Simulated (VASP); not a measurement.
# Er4Se (P4/mmm) in VASP: a series of runs, part 2 of 2

VASP 6.6.1. Earlier steps stand in the parts before.

## Step 5: Relaxation of cell and atoms, PBE

This run uses another cell than the first one, of 28.97 Å³/atom.

The input, INCAR:

```
  PREC = Accurate
  ENCUT = 500
  EDIFF = 1E-7
  ISMEAR = 0
  SIGMA = 0.1
  LREAL = F
  LASPH = T
  NELM = 200
  ALGO = Normal
  ISIF = 3
  LWAVE = F
  LCHARG = F
  GGA = PE
  IBRION = 2
  NSW = 90
  EDIFFG = -0.04
  GGA_COMPAT = F
  NELMIN = 4
  LMAXMIX = 6
```

The input, KPOINTS:

```
regular mesh
0
Gamma
  6 6 2
```

The input, POSCAR:

```
Er4Se
1.0
    3.4868575151      0.0000000000      0.0000000000
    0.0000000000      3.4868575151      0.0000000000
    0.0000000000      0.0000000000     11.9129120473
Er Se
4 1
Direct
    0.5000000000      0.5000000000      0.6427863456
    0.5000000000      0.5000000000      0.3572136544
    0.0000000000      0.0000000000      0.1477517680
    0.0000000000      0.0000000000      0.8522482320
    0.5000000000      0.5000000000      0.0000000000
```

Potentials or basis: VASP PAW PBE potentials, release 64 (Er_3, Se), 4f in core.

Run with:

```
$ cat potpaw_PBE.64/Er_3/POTCAR potpaw_PBE.64/Se/POTCAR > POTCAR
$ mpirun -np 1 vasp_std > vasp.out
```

OUTCAR:

```text
PREC = Accurate
   ENCUT = 500
   EDIFF = 1E-7
   ISMEAR = 0
   LREAL = F
   LASPH = T
   NELM = 200
   ISIF = 3
   GGA = PE
   IBRION = 2
   NSW = 90
   EDIFFG = -0.04
   NELMIN = 4

 ion  position               nearest neighbor table
   1  0.500  0.500  0.643-   2 3.40   4 3.51   4 3.51   4 3.51   4 3.51
   2  0.500  0.500  0.357-   1 3.40   3 3.51   3 3.51   3 3.51   3 3.51
   3  0.000  0.000  0.148-   5 3.03   5 3.03   5 3.03   5 3.03   2 3.51   2 3.51   2 3.51   2 3.51
                             4 3.52
   4  0.000  0.000  0.852-   5 3.03   5 3.03   5 3.03   5 3.03   1 3.51   1 3.51   1 3.51   1 3.51
                             3 3.52
   5  0.500  0.500  0.000-   3 3.03   4 3.03   3 3.03   4 3.03   3 3.03   4 3.03   3 3.03   4 3.03

  LATTYP: Found a simple tetragonal cell.
 ALAT       =     3.4868575151
[... 192 lines left out ...]
  -------------------------------------------------------------------------------------
  Total        0.7635334      0.7635334      0.0389664      0.0000000      0.0000000      0.0000000
  in kB        8.4460230      8.4460230      0.4310364      0.0000000      0.0000000      0.0000000
  external PRESSURE =       5.7743608 kB  Pullay stress =       0.0000000 kB
[... 143 lines left out ...]
--------------------------------------- Ionic step        5  -------------------------------------------

 number of electron      41.9999990 magnetization

 Free energy of the ion-electron system (eV)
  ---------------------------------------------------
  ext. energy  EPLUGINS =         0.00000000
  ---------------------------------------------------
  free energy    TOTEN  =       -23.50256451 eV

  energy without entropy =      -23.45356395  energy(sigma->0) =      -23.47806423

 E-fermi :   3.3574     XC(G=0):  -9.7668

 val. band max:        3.3373711903   @ k =   0.3333   0.0000   0.5000
 cond. band min:       3.3603892811   @ k =   0.1667   0.1667   0.0000
 fundamental gap:      0.0230180908
 Fermi energy:         3.3574332079

 k-point     1 :       0.0000    0.0000    0.0000
  band No.  band energies     occupation
      1     -21.8191      2.00000
      2     -21.6281      2.00000
      3     -21.5459      2.00000
      4     -21.4470      2.00000
      5     -21.4470      2.00000
      6     -21.4292      2.00000
[... 581 lines left out ...]
  FREE ENERGIE OF THE ION-ELECTRON SYSTEM (eV)
  ---------------------------------------------------
  free  energy   TOTEN  =       -23.5025645103 eV

  energy  without entropy=      -23.4535639487  energy(sigma->0) =      -23.47806423

 reached required accuracy - stopping structural energy minimisation
```

OSZICAR:

```text
N       E                     dE             d eps       ncg     rms          rms(c)
DAV:   1     0.299266514091E+03    0.29927E+03   -0.18126E+04  1643   0.161E+03
DAV:   2     0.122389767665E+02   -0.28703E+03   -0.28373E+03  1652   0.100E+03
DAV:   3    -0.195722098024E+02   -0.31811E+02   -0.30670E+02  1827   0.231E+02
[... 51 lines left out ...]
DAV:   4    -0.235025856200E+02    0.11311E-03   -0.56445E-04  1813   0.267E-01    0.616E-02
DAV:   5    -0.235025615864E+02    0.24034E-04   -0.15616E-04  1886   0.150E-01    0.275E-02
DAV:   6    -0.235025641693E+02   -0.25829E-05   -0.23572E-05  1760   0.493E-02    0.120E-02
DAV:   7    -0.235025644800E+02   -0.31072E-06   -0.22872E-06  1637   0.186E-02    0.392E-03
DAV:   8    -0.235025645103E+02   -0.30259E-07   -0.29311E-07   940   0.114E-02
   5 F= -.23502565E+02 E0= -.23478064E+02  d E =-.412979E-02
```

CONTCAR:

```text
Er4Se
   1.00000000000000
     3.5214377224499005    0.0000000000000000    0.0000000000000000
     0.0000000000000000    3.5214377224499005    0.0000000000000000
    -0.0000000000000000    0.0000000000000000   11.8315806091292064
  Er              Se
     4     1
Direct
     0.5000000000000000    0.5000000000000000    0.6443308240093705
     0.5000000000000000    0.5000000000000000    0.3556691759906295
     0.0000000000000000    0.0000000000000000    0.1494693102664691
     0.0000000000000000    0.0000000000000000    0.8505306897335310
     0.5000000000000000    0.5000000000000000    0.0000000000000000

  0.00000000E+00  0.00000000E+00  0.00000000E+00
  0.00000000E+00  0.00000000E+00  0.00000000E+00
  0.00000000E+00  0.00000000E+00  0.00000000E+00
  0.00000000E+00  0.00000000E+00  0.00000000E+00
  0.00000000E+00  0.00000000E+00  0.00000000E+00
```

Run time: 4.2 min. Hardware: 1 thread of Intel Xeon 6975P-C (Granite Rapids), shared host; peak memory 0.3 GiB.

Results:

| Quantity | Value |
| --- | --- |
| Free energy | -23.5026 eV |
| Relaxed volume | 29.34 Å³/atom |
| Relaxed cell | a = 3.521 Å, b = 3.521 Å, c = 11.832 Å, α = 90.00°, β = 90.00°, γ = 90.00° |
| Space group after relaxing (to 0.1 Å) | P4/mmm (No. 123) |
| Energy gained by relaxing | 2.5 meV/atom |
| Ionic steps | 5 |
| Pressure after relaxing | 0.0 GPa |
| Largest force after relaxing | 0.034 eV/Å |
| Band gap on the k mesh | zero (bands 21 and 22 overlap by 0.37 eV) |

Forces in eV/Å, atoms in the order of the input:
```
Er   0.000  0.000  0.034
Er   0.000  0.000 -0.034
Er   0.000  0.000  0.000
Er   0.000  0.000  0.000
Se   0.000  0.000  0.000
```

The path:
| step | energy change (eV) | largest force (eV/Å) | pressure (GPa) | volume (Å³) |
| --- | --- | --- | --- | --- |
| 1 | 0.0000 | 0.1576 | 0.58 | 144.84 |
| 2 | -0.0083 | 0.1159 | -0.16 | 147.04 |
| 3 | -0.0085 | 0.1184 | -0.28 | 147.41 |
| 4 | -0.0119 | 0.0675 | -0.10 | 146.99 |
| 5 | -0.0126 | 0.0343 | 0.02 | 146.72 |

Final structure:
```cif
data_structure
_symmetry_space_group_name_H-M 'P 1'
_symmetry_Int_Tables_number 1
_cell_length_a 3.5214
_cell_length_b 3.5214
_cell_length_c 11.8316
_cell_angle_alpha 90.000
_cell_angle_beta 90.000
_cell_angle_gamma 90.000
_cell_volume 146.72
loop_
_atom_site_label
_atom_site_type_symbol
_atom_site_fract_x
_atom_site_fract_y
_atom_site_fract_z
_atom_site_occupancy
Er1 Er 0.50000 0.50000 0.64433 1
Er2 Er 0.50000 0.50000 0.35567 1
Er3 Er 0.00000 0.00000 0.14947 1
Er4 Er 0.00000 0.00000 0.85053 1
Se1 Se 0.50000 0.50000 0.00000 1
```

Caveat: spin-orbit coupling is left out, which moves the levels of the heavy elements; the 4f electrons are frozen in the core, so they carry no moment and show no levels; the run has no spin polarisation.

## Step 6: The runs side by side

```csv
task,cell,k mesh,gap on the mesh (eV),pressure (GPa),largest force (eV/Å)
single point,"a = 3.952, b = 3.952, c = 8.047 Å, 5 atoms, atomic positions A",4 × 4 × 2,none,13.5,11.95
single point,"a = 3.487, b = 3.487, c = 11.913 Å, 5 atoms, atomic positions B",4 × 4 × 2,none,0.6,0.02
single point,"a = 3.513, b = 3.513, c = 11.806 Å, 5 atoms, atomic positions C",6 × 6 × 2,none,0.5,0.04
relaxation of cell and atoms,"relaxed from a = 3.487, b = 3.487, c = 11.913 Å, 5 atoms, atomic positions B",6 × 6 × 2,none,0.0,0.03
```

Alike in all rows: level PBE; potentials or basis VASP PAW PBE potentials, release 64 (Er_3, Se), 4f in core; no spin polarisation; cutoff (eV) 500; smearing gaussian 0.1 eV.

Caveats: some runs use coarse meshes; spin-orbit coupling is left out, which moves the levels of the heavy elements; the 4f electrons are frozen in the core, so they carry no moment and show no levels; the run has no spin polarisation; forces of over 1 eV/Å act on the atoms, so gaps and moduli don't describe the material at rest (at least some runs).

Total energies depend on the potentials used, so only differences within one code and one set of settings carry meaning.

The gap in the log of VASP goes by the Fermi energy; the results here count the filled bands.